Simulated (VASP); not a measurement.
# SrTe2Pb (an interface model) in VASP: single point with PBE

Aim: the single point of SrTe2Pb (an interface model) with PBE.

Program: VASP 6.6.1. These are calculated values, not measurements. Logs are shortened: lines on timing, memory, paths and dates and some standing lists are left out, and cuts for length are marked.

## Step 1: The cell of the first run

The cell holds layers of an interface, 16 atoms: a = 4.646 Å, b = 4.646 Å, c = 26.548 Å, α = 90.00°, β = 90.00°, γ = 90.00°.

## Step 2: Single point, PBE

INCAR

```
PREC = Accurate ; ENCUT = 400
EDIFF = 1E-6 ; ISMEAR = 0
SIGMA = 0.03 ; LREAL = False
LASPH = True ; NELM = 120
ALGO = Normal ; ISIF = 2
LWAVE = False ; LCHARG = True
GGA = PE ; LELF = True
LVHAR = True ; NBANDS = 86
GGA_COMPAT = False
```

KPOINTS

```
regular mesh
0
Gamma
  6 6 1
```

POSCAR

```
SrTe2Pb
1.0
    4.6456710126      0.0000000000      0.0000000000
    0.0000000000      4.6456710126      0.0000000000
    0.0000000000      0.0000000000     26.5480203826
Pb Te Sr
4 8 4
Direct
    0.0000000000      0.0000000000      0.0006424659
    0.5000000000      0.5000000000      0.1248778767
    0.0000000000      0.0000000000      0.2470976081
    0.5000000000      0.5000000000      0.3713330188
    0.5000000000      0.5000000000      0.0015248410
    0.0000000000      0.0000000000      0.1239463538
    0.5000000000      0.5000000000      0.2480291309
    0.0000000000      0.0000000000      0.3704506437
    0.5000000000      0.5000000000      0.4961339487
    0.0000000000      0.0000000000      0.6227053615
    0.5000000000      0.5000000000      0.7492701232
    0.0000000000      0.0000000000      0.8758415360
    0.0000000000      0.0000000000      0.4959902886
    0.5000000000      0.5000000000      0.6229622065
    0.0000000000      0.0000000000      0.7490132782
    0.5000000000      0.5000000000      0.8759851961
```

Potentials or basis: VASP PAW PBE potentials, release 64 (Pb_d, Te, Sr_sv).

Launch:

```sh
$ cat potpaw_PBE.64/Pb_d/POTCAR potpaw_PBE.64/Te/POTCAR potpaw_PBE.64/Sr_sv/POTCAR > POTCAR
$ mpirun -np 1 vasp_std > vasp.out
```

OUTCAR:

```text
PREC = Accurate
   ENCUT = 400
   EDIFF = 1E-6
   ISMEAR = 0
   LREAL = False
   LASPH = True
   NELM = 120
   ISIF = 2
   GGA = PE

 ion  position               nearest neighbor table
   1  0.000  0.000  0.001-   6 3.27   5 3.29   5 3.29   5 3.29   5 3.29  12 3.31
   2  0.500  0.500  0.125-   7 3.27   5 3.27   6 3.29   6 3.29   6 3.29   6 3.29
   3  0.000  0.000  0.247-   6 3.27   8 3.27   7 3.29   7 3.29   7 3.29   7 3.29
   4  0.500  0.500  0.371-   7 3.27   8 3.29   8 3.29   8 3.29   8 3.29   9 3.31
   5  0.500  0.500  0.002-   2 3.27   1 3.29   1 3.29   1 3.29   1 3.29  16 3.33
   6  0.000  0.000  0.124-   3 3.27   1 3.27   2 3.29   2 3.29   2 3.29   2 3.29
   7  0.500  0.500  0.248-   2 3.27   4 3.27   3 3.29   3 3.29   3 3.29   3 3.29
   8  0.000  0.000  0.370-   3 3.27   4 3.29   4 3.29   4 3.29   4 3.29  13 3.33
   9  0.500  0.500  0.496-  13 3.28  13 3.28  13 3.28  13 3.28   4 3.31  14 3.37
  10  0.000  0.000  0.623-  14 3.28  14 3.28  14 3.28  14 3.28  15 3.35  13 3.36
  11  0.500  0.500  0.749-  15 3.28  15 3.28  15 3.28  15 3.28  14 3.35  16 3.36
  12  0.000  0.000  0.876-  16 3.28  16 3.28  16 3.28  16 3.28   1 3.31  15 3.37
  13  0.000  0.000  0.496-   9 3.28   9 3.28   9 3.28   9 3.28   8 3.33  10 3.36  14 4.71  14 4.71
                            14 4.71  14 4.71
  14  0.500  0.500  0.623-  10 3.28  10 3.28  10 3.28  10 3.28  11 3.35   9 3.37  15 4.69  15 4.69
                            15 4.69  15 4.69  13 4.71  13 4.71  13 4.71  13 4.71
  15  0.000  0.000  0.749-  11 3.28  11 3.28  11 3.28  11 3.28  10 3.35  12 3.37  14 4.69  14 4.69
                            14 4.69  14 4.69  16 4.71  16 4.71  16 4.71  16 4.71
  16  0.500  0.500  0.876-  12 3.28  12 3.28  12 3.28  12 3.28   5 3.33  11 3.36  15 4.71  15 4.71
                            15 4.71  15 4.71

  LATTYP: Found a simple tetragonal cell.
 ALAT       =     4.6456710126
 C/A-ratio  =     5.7145717617

  Lattice vectors:

 A1 = (   4.6456710126,   0.0000000000,   0.0000000000)
 A2 = (   0.0000000000,   4.6456710126,   0.0000000000)
 A3 = (   0.0000000000,   0.0000000000,  26.5480203826)

Analysis of symmetry for initial positions (statically):
=====================================================================
 Subroutine PRICEL returns:
 Original cell was already a primitive cell.

 Routine SETGRP: Setting up the symmetry group for a
 simple tetragonal supercell.

 Subroutine GETGRP returns: Found 16 space group operations
 (whereof  8 operations were pure point group operations)
 out of a pool of 16 trial point group operations.

The static configuration has the point symmetry C_4v.
 The point group associated with its full space group is D_4h.

Analysis of symmetry for dynamics (positions and initial velocities):
=====================================================================
 Subroutine PRICEL returns:
 Original cell was already a primitive cell.

 Routine SETGRP: Setting up the symmetry group for a
 simple tetragonal supercell.

 Subroutine GETGRP returns: Found 16 space group operations
 (whereof  8 operations were pure point group operations)
 out of a pool of 16 trial point group operations.

The dynamic configuration has the point symmetry C_4v.
 The point group associated with its full space group is D_4h.

 Subroutine INISYM returns: Found 16 space group operations
 (whereof  8 operations are pure point group operations),
 and found     1 'primitive' translations

----------------------------------------------------------------------------------------

                                     Primitive cell

  volume of cell :     572.9663

  direct lattice vectors                    reciprocal lattice vectors
     4.645671013  0.000000000  0.000000000     0.215254158  0.000000000  0.000000000
     0.000000000  4.645671013  0.000000000     0.000000000  0.215254158  0.000000000
     0.000000000  0.000000000 26.548020383     0.000000000  0.000000000  0.037667592

  length of vectors
     4.645671013  4.645671013 26.548020383     0.215254158  0.215254158  0.037667592

  position of ions in fractional coordinates (direct lattice)
     0.000000000  0.000000000  0.000642466
     0.500000000  0.500000000  0.124877877
     0.000000000  0.000000000  0.247097608
     0.500000000  0.500000000  0.371333019
     0.500000000  0.500000000  0.001524841
     0.000000000  0.000000000  0.123946354
[... 8 lines left out ...]
     0.000000000  0.000000000  0.749013278
     0.500000000  0.500000000  0.875985196

  ion indices of the primitive-cell ions
   primitive index   ion index
                 1           1
                 2           2
                 3           3
                 4           4
                 5           5
                 6           6
[... 8 lines left out ...]
                15          15
                16          16

----------------------------------------------------------------------------------------

 KPOINTS: regular mesh

Automatic generation of k-mesh.
 Grid dimensions read from file:
 generate k-points for:    6    6    1

 Generating k-lattice:

  Cartesian coordinates                     Fractional coordinates (reciprocal lattice)
     0.035875693  0.000000000  0.000000000     0.166666667  0.000000000  0.000000000
     0.000000000  0.035875693  0.000000000     0.000000000  0.166666667  0.000000000
     0.000000000  0.000000000  0.037667592     0.000000000  0.000000000  1.000000000

  Length of vectors
     0.035875693  0.035875693  0.037667592

  Shift w.r.t. Gamma in fractional coordinates (k-lattice)
     0.000000000  0.000000000  0.000000000

 Subroutine IBZKPT returns following result:
 ===========================================

 Found     10 irreducible k-points:

 Following reciprocal coordinates:
            Coordinates               Weight
  0.000000  0.000000  0.000000      1.000000
  0.166667  0.000000  0.000000      4.000000
  0.333333  0.000000  0.000000      4.000000
  0.500000  0.000000  0.000000      2.000000
  0.166667  0.166667  0.000000      4.000000
  0.333333  0.166667  0.000000      8.000000
  0.500000  0.166667  0.000000      4.000000
  0.333333  0.333333  0.000000      4.000000
  0.500000  0.333333  0.000000      4.000000
  0.500000  0.500000  0.000000      1.000000
   k-points           NKPTS =     10   k-points in BZ     NKDIM =     10   number of bands    NBANDS=     86
   number of dos      NEDOS =    301   number of ions     NIONS =     16
   total plane-waves  NPLWV = 162000
   dimension x,y,z NGX =    30 NGY =   30 NGZ =  180
   dimension x,y,z NGXF=    60 NGYF=   60 NGZF=  360
   ions per type =               4   8   4
   NGX,Y,Z   is equivalent  to a cutoff of  10.74, 10.74, 11.27 a.u.
   NGXF,Y,Z  is equivalent  to a cutoff of  21.47, 21.47, 22.54 a.u.
 SYSTEM =  unknown system
   PREC   = accura    normal or accurate (medium, high low for compatibility)
   ISTART =      0    job   : 0-new  1-cont  2-samecut
   ICHARG =      2    charge: 1-file 2-atom 10-const
   ISPIN  =      1    spin polarized calculation?
   LNONCOLLINEAR =      F non collinear calculations
   LSORBIT =      F    spin-orbit coupling
   LASPH  =      T    aspherical Exc in radial PAW
   ENCUT  =  400.0 eV  29.40 Ry    5.42 a.u.   7.58  7.58 43.29*2*pi/ulx,y,z
   NELM   =    120;   NELMIN=  2; NELMDL= -5     # of ELM steps
   EDIFF  = 0.1E-05   stopping-criterion for ELM
   LREAL  =      F    real-space projection
   EDIFFG = 0.1E-04   stopping-criterion for IOM
   NSW    =      0    number of steps for IOM
   IBRION =     -1    ionic relax: 0-MD 1-quasi-New 2-CG
   NFREE  =      0    steps in history (QN), initial steepest desc. (CG)
   ISIF   =      2    stress and relaxation
   ISYM   =      2    0-nonsym 1-usesym 2-fastsym
   POTIM  = 0.5000    time-step for ionic-motion
   TEBEG  =    0.0;   TEEND  =   0.0 temperature during run
   PSTRESS=    0.0 pullay stress
   NELECT =     144.0000    total number of electrons
   NUPDOWN=      -1.0000    fix difference up-down
   EMIN   =  10.00;   EMAX   =-10.00  energy-range for DOS
   EFERMI =   0.00;   METHOD = LEGACY
   ISMEAR =     0;   SIGMA  =   0.03  broadening in eV -4-tet -1-fermi 0-gaus
   EFERMI_NEDOS =   21; number of points for ismear=-14 and -15
   IALGO  =     38    algorithm
   IMIX   =      4    mixing-type and parameters
     AMIX     =   0.40;   BMIX     =  1.00
     AMIX_MAG =   1.60;   BMIX_MAG =  1.00
  volume/ion in A,a.u.               =      35.81       241.66
  Fermi-wavevector in a.u.,A,eV,Ry     =   1.033124  1.952322 14.522126  1.067346
  Thomas-Fermi vector in A             =   2.167356
   LORBIT       =      0    0 simple, 1 ext, 2 COOP (PROOUT), +10 PAW based schemes
   GGA     = PE    functional components
   LHFCALC =     F    Hartree Fock is set to
   AEXX    =    0.0000 exact exchange contribution
   IVDW    =     0    specifies the selected vdW correction
   LEPSILON=     F    determine dielectric tensor
   LRPA    =     F    only Hartree local field effects (RPA)
 non-spin polarized calculation
 Gauss-broadening in eV      SIGMA  =   0.03
  energy-cutoff  :      400.00
  volume of cell :      572.97
 maximum number of plane-waves:     10459
   NGX = 15   NGY = 15   NGZ = 87

 number of electron     143.9999963 magnetization

 Free energy of the ion-electron system (eV)
  ---------------------------------------------------
  ext. energy  EPLUGINS =         0.00000000
  ---------------------------------------------------
  free energy    TOTEN  =       -62.99091196 eV

  energy without entropy =      -62.99091196  energy(sigma->0) =      -62.99091196

 E-fermi :   4.1586     XC(G=0):  -8.8370

 val. band max:        3.9762171969   @ k =   0.5000   0.0000   0.0000
 cond. band min:       5.2519103285   @ k =   0.5000   0.0000   0.0000
 fundamental gap:      1.2756931316
 Fermi energy:         4.1586173461

 k-point     1 :       0.0000    0.0000    0.0000
  band No.  band energies     occupation
      1     -30.8430      2.00000
      2     -30.8398      2.00000
      3     -30.8091      2.00000
      4     -30.8091      2.00000
      5     -12.9258      2.00000
      6     -12.8940      2.00000
[... 859 lines left out ...]
     83       8.1765      0.00000
     84       8.1766      0.00000
 [bands above 84 left out]

------------------------ aborting loop because EDIFF is reached ----------------------------------------

  FORCE on cell =-STRESS in cart. coord.  units (eV):
  Direction    XX          YY          ZZ          XY          YZ          ZX
  --------------------------------------------------------------------------------------
  -------------------------------------------------------------------------------------
  Total        4.0568960      4.0568960      2.1910688      0.0000000      0.0000000      0.0000000
  in kB       11.3442403     11.3442403      6.1268542      0.0000000      0.0000000      0.0000000
  external PRESSURE =       9.6051116 kB  Pullay stress =       0.0000000 kB

 VOLUME and BASIS-vectors are now :
 -----------------------------------------------------------------------------
  energy-cutoff  :      400.00
  volume of cell :      572.97
      direct lattice vectors                 reciprocal lattice vectors
     4.645671013  0.000000000  0.000000000     0.215254158  0.000000000  0.000000000
     0.000000000  4.645671013  0.000000000     0.000000000  0.215254158  0.000000000
     0.000000000  0.000000000 26.548020383     0.000000000  0.000000000  0.037667592

 POSITION                                       TOTAL-FORCE (eV/Angst)
 -----------------------------------------------------------------------------------
      0.00000      0.00000      0.01706        -0.000000      0.000000      0.006543
      2.32284      2.32284      3.31526        -0.000000      0.000000     -0.010990
      0.00000      0.00000      6.55995        -0.000000      0.000000      0.010990
      2.32284      2.32284      9.85816        -0.000000     -0.000000     -0.006543
      2.32284      2.32284      0.04048        -0.000000     -0.000000      0.009887
      0.00000      0.00000      3.29053        -0.000000     -0.000000     -0.004715
[... 8 lines left out ...]
      0.00000      0.00000     19.88482        -0.000000      0.000000      0.001565
      2.32284      2.32284     23.25567         0.000000     -0.000000     -0.001666
 -----------------------------------------------------------------------------------
    total drift:                                0.000000      0.000000      0.000043

  FREE ENERGIE OF THE ION-ELECTRON SYSTEM (eV)
  ---------------------------------------------------
  free  energy   TOTEN  =       -62.9909119613 eV

  energy  without entropy=      -62.9909119613  energy(sigma->0) =      -62.99091196
```

It took 14 min on 1 thread of AMD EPYC, shared host; peak memory 0.54 GiB.

Results:

```
Free energy            : -62.9909 eV
Pressure               : 1.0 GPa
Largest force          : 0.011 eV/Å
Band gap on the k mesh : 1.28 eV
```

Forces in eV/Å, atoms in the order of the input:
```
Pb   0.000  0.000  0.007
Pb   0.000  0.000 -0.011
Pb   0.000  0.000  0.011
Pb   0.000  0.000 -0.007
Te   0.000  0.000  0.010
Te   0.000  0.000 -0.005
Te   0.000  0.000  0.005
Te   0.000  0.000 -0.010
Te   0.000  0.000 -0.007
Te   0.000  0.000 -0.002
Te   0.000  0.000  0.002
Te   0.000  0.000  0.007
Sr   0.000  0.000  0.002
Sr   0.000  0.000 -0.002
Sr   0.000  0.000  0.002
Sr   0.000  0.000 -0.002
```

Caveat: spin-orbit coupling is left out, which moves the levels of the heavy elements.
